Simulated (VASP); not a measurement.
# B6As (R-3m) in VASP: relaxation of cell and atoms with LDA

Aim: the relaxation of cell and atoms of B6As with LDA.

Everything below comes from runs of VASP 6.6.1. Logs are shortened: lines on timing, memory, paths and dates and some standing lists are left out, and cuts for length are marked.

**1. The cell of the first run**

Symmetry: R-3m, No. 166, trigonal system. The conventional cell has a = 6.137 Å, b = 6.137 Å, c = 11.895 Å, α = 90.00°, β = 90.00°, γ = 120.00°. Within 2.4 Å of B (site symmetry m) lie 6 B at 1.77 to 1.90 Å. Within 2.3 Å of B (site symmetry m) lie 5 B at 1.73 to 1.81 Å and 1 As at 2.00 Å. Within 2.6 Å of As (site symmetry 3m) lie 3 B at 2.00 Å and 1 As at 2.39 Å.

**2. Relaxation of cell and atoms, LDA**

INCAR reads:

```
ALGO = Normal ; EDIFF = 1E-6
EDIFFG = -0.005 ; ENCUT = 600
IBRION = 2 ; ISIF = 3
ISMEAR = 0 ; LASPH = True
LCHARG = False ; LREAL = False
LWAVE = False ; NELM = 80
NSW = 100 ; PREC = Accurate
SIGMA = 0.02
```

KPOINTS reads:

```
k-points
0
Gamma
  6 6 6
```

POSCAR reads:

```
B6As
1.0
    3.0684222178      1.7715543935      3.9649353976
   -3.0684222178      1.7715543935      3.9649353976
    0.0000000000     -3.5431087869      3.9649353976
B As
12 2
Direct
    0.0152897200      0.0152897200      0.3248784800
    0.0152897200      0.3248784800      0.0152897200
    0.8218557000      0.2724864900      0.8218557000
    0.8218557000      0.8218557000      0.2724864900
    0.2724864900      0.8218557000      0.8218557000
    0.7275135100      0.1781443000      0.1781443000
    0.1781443000      0.7275135100      0.1781443000
    0.1781443000      0.1781443000      0.7275135100
    0.9847102800      0.6751215200      0.9847102800
    0.9847102800      0.9847102800      0.6751215200
    0.6751215200      0.9847102800      0.9847102800
    0.3248784800      0.0152897200      0.0152897200
    0.6005523500      0.6005523500      0.6005523500
    0.3994476500      0.3994476500      0.3994476500
```

Potentials or basis: VASP PAW LDA potentials, release 64 (B, As).

On the command line:

```
cat potpaw_LDA.64/B/POTCAR potpaw_LDA.64/As/POTCAR > POTCAR
mpirun -np 1 vasp_std > vasp.out
```

OUTCAR:

```text
EDIFF = 1E-6
   EDIFFG = -0.005
   ENCUT = 600
   IBRION = 2
   ISIF = 3
   ISMEAR = 0
   LASPH = True
   LREAL = False
   NELM = 80
   NSW = 100
   PREC = Accurate

 ion  position               nearest neighbor table
   1  0.015  0.015  0.325-  10 1.77   7 1.78   6 1.78   4 1.81   2 1.90  12 1.90
   2  0.015  0.325  0.015-   9 1.77   8 1.78   6 1.78   3 1.81  12 1.90   1 1.90
   3  0.822  0.272  0.822-   8 1.73   6 1.73  10 1.78  11 1.78   2 1.81  13 2.00
   4  0.822  0.822  0.272-   6 1.73   7 1.73   9 1.78  11 1.78   1 1.81  13 2.00
   5  0.272  0.822  0.822-   8 1.73   7 1.73  10 1.78   9 1.78  12 1.81  13 2.00
   6  0.728  0.178  0.178-   4 1.73   3 1.73   1 1.78   2 1.78  11 1.81  14 2.00
   7  0.178  0.728  0.178-   4 1.73   5 1.73   1 1.78  12 1.78   9 1.81  14 2.00
   8  0.178  0.178  0.728-   3 1.73   5 1.73   2 1.78  12 1.78  10 1.81  14 2.00
   9  0.985  0.675  0.985-   2 1.77   4 1.78   5 1.78   7 1.81  11 1.90  10 1.90
  10  0.985  0.985  0.675-   1 1.77   3 1.78   5 1.78   8 1.81   9 1.90  11 1.90
  11  0.675  0.985  0.985-  12 1.77   4 1.78   3 1.78   6 1.81   9 1.90  10 1.90
  12  0.325  0.015  0.015-  11 1.77   8 1.78   7 1.78   5 1.81   2 1.90   1 1.90
  13  0.601  0.601  0.601-   3 2.00   5 2.00   4 2.00  14 2.39
  14  0.399  0.399  0.399-   6 2.00   7 2.00   8 2.00  13 2.39

  LATTYP: Found a trigonal (rhomboedric) cell.
 ALAT       =     5.3173614305
 COS(alpha) =     0.3340097504

  Lattice vectors:

 A1 = (   3.0684222178,   1.7715543935,   3.9649353976)
 A2 = (  -3.0684222178,   1.7715543935,   3.9649353976)
 A3 = (   0.0000000000,  -3.5431087869,   3.9649353976)

Analysis of symmetry for initial positions (statically):
=====================================================================
 Subroutine PRICEL returns:
 Original cell was already a primitive cell.

 Routine SETGRP: Setting up the symmetry group for a
 trigonal (rhombohedral) supercell.

 Subroutine GETGRP returns: Found 12 space group operations
 (whereof 12 operations were pure point group operations)
 out of a pool of 12 trial point group operations.

The static configuration has the point symmetry D_3d.

Analysis of symmetry for dynamics (positions and initial velocities):
=====================================================================
 Subroutine PRICEL returns:
 Original cell was already a primitive cell.

 Routine SETGRP: Setting up the symmetry group for a
 trigonal (rhombohedral) supercell.

 Subroutine GETGRP returns: Found 12 space group operations
 (whereof 12 operations were pure point group operations)
 out of a pool of 12 trial point group operations.

The dynamic configuration has the point symmetry D_3d.

 Subroutine INISYM returns: Found 12 space group operations
 (whereof 12 operations are pure point group operations),
[... 134 lines left out ...]
   EFERMI =   0.00;   METHOD = LEGACY
   ISMEAR =     0;   SIGMA  =   0.02  broadening in eV -4-tet -1-fermi 0-gaus
   EFERMI_NEDOS =   21; number of points for ismear=-14 and -15
   IALGO  =     38    algorithm
   IMIX   =      4    mixing-type and parameters
     AMIX     =   0.40;   BMIX     =  1.00
     AMIX_MAG =   1.60;   BMIX_MAG =  1.00
  volume/ion in A,a.u.               =       9.24        62.33
  Fermi-wavevector in a.u.,A,eV,Ry     =   1.159957  2.192000 18.306633  1.345500
  Thomas-Fermi vector in A             =   2.296544
   LORBIT       =      0    0 simple, 1 ext, 2 COOP (PROOUT), +10 PAW based schemes
   GGA     = CA    functional components
   LHFCALC =     F    Hartree Fock is set to
   AEXX    =    0.0000 exact exchange contribution
   IVDW    =     0    specifies the selected vdW correction
   LEPSILON=     F    determine dielectric tensor
   LRPA    =     F    only Hartree local field effects (RPA)
 conjugate gradient relaxation of ions
 non-spin polarized calculation
 Gauss-broadening in eV      SIGMA  =   0.02
  energy-cutoff  :      600.00
  volume of cell :      129.32
 maximum number of plane-waves:      4336
   NGX = 21   NGY = 21   NGZ = 21

--------------------------------------- Ionic step        1  -------------------------------------------

 number of electron      46.0000001 magnetization

 Free energy of the ion-electron system (eV)
  ---------------------------------------------------
  ext. energy  EPLUGINS =         0.00000000
  ---------------------------------------------------
  free energy    TOTEN  =      -102.73740564 eV

  energy without entropy =     -102.73740564  energy(sigma->0) =     -102.73740564

------------------------ aborting loop because EDIFF is reached ----------------------------------------

  FORCE on cell =-STRESS in cart. coord.  units (eV):
  Direction    XX          YY          ZZ          XY          YZ          ZX
  --------------------------------------------------------------------------------------
  -------------------------------------------------------------------------------------
  Total       -4.4684282     -4.4684282     -4.7442727      0.0000000     -0.0000000      0.0000000
  in kB      -55.3615687    -55.3615687    -58.7791432      0.0000000     -0.0000000      0.0000000
  external PRESSURE =     -56.5007602 kB  Pullay stress =       0.0000000 kB
[... 371 lines left out ...]
--------------------------------------- Ionic step        9  -------------------------------------------

 number of electron      46.0000000 magnetization

 Free energy of the ion-electron system (eV)
  ---------------------------------------------------
  ext. energy  EPLUGINS =         0.00000000
  ---------------------------------------------------
  free energy    TOTEN  =      -102.80492981 eV

  energy without entropy =     -102.80492981  energy(sigma->0) =     -102.80492981

 E-fermi :   4.8945     XC(G=0): -11.2982

 val. band max:        4.7996710707   @ k =   0.1667  -0.0000   0.0000
 cond. band min:       7.4655417013   @ k =   0.5000  -0.0000  -0.0000
 fundamental gap:      2.6658706307
 Fermi energy:         4.8945229054

 k-point     1 :       0.0000    0.0000    0.0000
  band No.  band energies     occupation
      1      -9.9959      2.00000
      2      -7.0589      2.00000
      3      -5.2184      2.00000
      4      -5.2184      2.00000
      5      -5.1630      2.00000
      6      -4.0776      2.00000
[... 805 lines left out ...]
     30      11.1223      0.00000
     31      11.5292      0.00000

 [... further k-points ...]

------------------------ aborting loop because EDIFF is reached ----------------------------------------

  FORCE on cell =-STRESS in cart. coord.  units (eV):
  Direction    XX          YY          ZZ          XY          YZ          ZX
  --------------------------------------------------------------------------------------
  -------------------------------------------------------------------------------------
  Total       -0.0086389     -0.0086389     -0.0166806      0.0000000     -0.0000000      0.0000000
  in kB       -0.1101349     -0.1101349     -0.2126568      0.0000000     -0.0000000      0.0000000
  external PRESSURE =      -0.1443089 kB  Pullay stress =       0.0000000 kB
[... 29 lines left out ...]
  FREE ENERGIE OF THE ION-ELECTRON SYSTEM (eV)
  ---------------------------------------------------
  free  energy   TOTEN  =      -102.8049298137 eV

  energy  without entropy=     -102.8049298137  energy(sigma->0) =     -102.80492981

 reached required accuracy - stopping structural energy minimisation
```

CONTCAR:

```text
B6As
   1.00000000000000
     3.0428876718786273    1.7568120165371812    3.9181401546103074
    -3.0428876718786273    1.7568120165371812    3.9181401546103074
    -0.0000000000000000   -3.5136240329763733    3.9181401546108328
  B               As
    12     2
Direct
     0.0156961969785499    0.0156961969785499    0.3243557214681420
[... 17 lines left out ...]
  0.00000000E+00  0.00000000E+00  0.00000000E+00
  0.00000000E+00  0.00000000E+00  0.00000000E+00
  0.00000000E+00  0.00000000E+00  0.00000000E+00
  0.00000000E+00  0.00000000E+00  0.00000000E+00
  0.00000000E+00  0.00000000E+00  0.00000000E+00
  0.00000000E+00  0.00000000E+00  0.00000000E+00
  0.00000000E+00  0.00000000E+00  0.00000000E+00
  0.00000000E+00  0.00000000E+00  0.00000000E+00
  0.00000000E+00  0.00000000E+00  0.00000000E+00
  0.00000000E+00  0.00000000E+00  0.00000000E+00
  0.00000000E+00  0.00000000E+00  0.00000000E+00
```

It took 12 min on 1 thread of Intel Xeon Platinum 8488C (Sapphire Rapids), shared host; peak memory 0.29 GiB.

Results:

```
Free energy                           : -102.8049 eV
Relaxed volume                        : 8.98 Å³/atom
Relaxed cell                          : a = 5.263 Å, b = 5.263 Å, c = 5.263 Å, α = 70.65°, β = 70.65°, γ = 70.65°
Space group after relaxing (to 0.1 Å) : R-3m (No. 166)
Energy gained by relaxing             : 4.8 meV/atom
Ionic steps                           : 9
Pressure after relaxing               : 0.0 GPa
Largest force after relaxing          : 0.005 eV/Å
Band gap on the k mesh                : 2.67 eV (least direct gap 2.70 eV)
```

Forces in eV/Å, atoms in the order of the input:
```
B    0.000 -0.002  0.001
B   -0.002  0.001  0.001
B    0.003 -0.002 -0.002
B    0.000  0.004 -0.002
B   -0.003 -0.002 -0.002
B    0.003  0.002  0.002
B   -0.003  0.002  0.002
B    0.000 -0.004  0.002
B    0.002 -0.001 -0.001
B    0.000  0.002 -0.001
B   -0.002 -0.001 -0.001
B    0.002  0.001  0.001
As   0.000  0.000 -0.003
As   0.000  0.000  0.003
```

Step by step:
```
step  energy change (eV)  largest force (eV/Å)  pressure (GPa)  volume (Å³)
   1              0.0000                0.1876           -5.65       129.32
   2             -0.0147                0.4029            4.76       123.32
   3             -0.0638                0.1233           -0.32       126.07
   4             -0.0665                0.0825            0.11       125.58
   5             -0.0669                0.0273           -0.01       125.71
   6             -0.0674                0.0201            0.03       125.67
   7             -0.0674                0.0278            0.06       125.64
   8             -0.0675                0.0089           -0.03       125.68
   9             -0.0675                0.0047           -0.01       125.67
```

Final structure:
```
CELL_PARAMETERS angstrom
3.04289 1.75681 3.91814
-3.04289 1.75681 3.91814
0.00000 -3.51362 3.91814
ATOMIC_POSITIONS crystal
B 0.01570 0.01570 0.32436
B 0.01570 0.32436 0.01570
B 0.82207 0.27219 0.82207
B 0.82207 0.82207 0.27219
B 0.27219 0.82207 0.82207
B 0.72781 0.17793 0.17793
B 0.17793 0.72781 0.17793
B 0.17793 0.17793 0.72781
B 0.98430 0.67564 0.98430
B 0.98430 0.98430 0.67564
B 0.67564 0.98430 0.98430
B 0.32436 0.01570 0.01570
As 0.60105 0.60105 0.60105
As 0.39895 0.39895 0.39895
```
